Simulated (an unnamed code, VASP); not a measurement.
Pd in VASP and in the unnamed code

```
Pd
1.0
     2.74101    0.00000    0.00000
    -1.37050    2.37378    0.00000
     0.00000    0.00000    4.62004
Pd
2
Direct
  0.33333 0.66667 0.25000
  0.66667 0.33333 0.75000
```

Alike in both runs: functional r2SCAN; k mesh 18 × 18 × 10; occupations gaussian, width 0.1 eV; no spin polarisation.

The unnamed code relaxed the structure, and its values are those at the end. VASP's run is a single point on that final structure, the one shown.

|  | VASP | unnamed code |
| --- | --- | --- |
| version | VASP 6.6.1 | unnamed code |
| potentials or method | VASP PAW PBE potentials, release 64 (Pd) | scalar-relativistic, plane waves, PAW |
| plane-wave cutoff (eV) | 550 | 500 |
| valence electrons in the cell | 20 | 36 |

```csv
,VASP,unnamed code,unnamed code less VASP
gap on the k mesh at the Fermi level (eV),none,none,-
pressure (GPa),0.2,0.0,-0.21
```

VASP's potentials were made for PBE, not for r2SCAN. A gap of «none» marks a metal or a gap that the smearing closes. VASP's potentials hold 20 valence electrons a cell and the unnamed code's 36, so a difference there can come from the potentials and not from the codes.

Cost of the runs:

|  | VASP | unnamed code |
| --- | --- | --- |
| wall time | not given | 150 s |
| run on | 1 core | 2 threads |
| processor | Intel Xeon 8259CL | AMD EPYC 7571 |
| launch command | `mpirun -np 1 vasp_std > vasp.out` | `dft run input.yaml --threads 2 --pin off --max-ram 5120MiB --backend cpu --events-out ev --progress --plain --runs-dir out` |

Each time is that of a single run on a shared host, so it is rough. The unnamed code's time covers its whole relaxation, of 9 steps. The unnamed code was a development build.
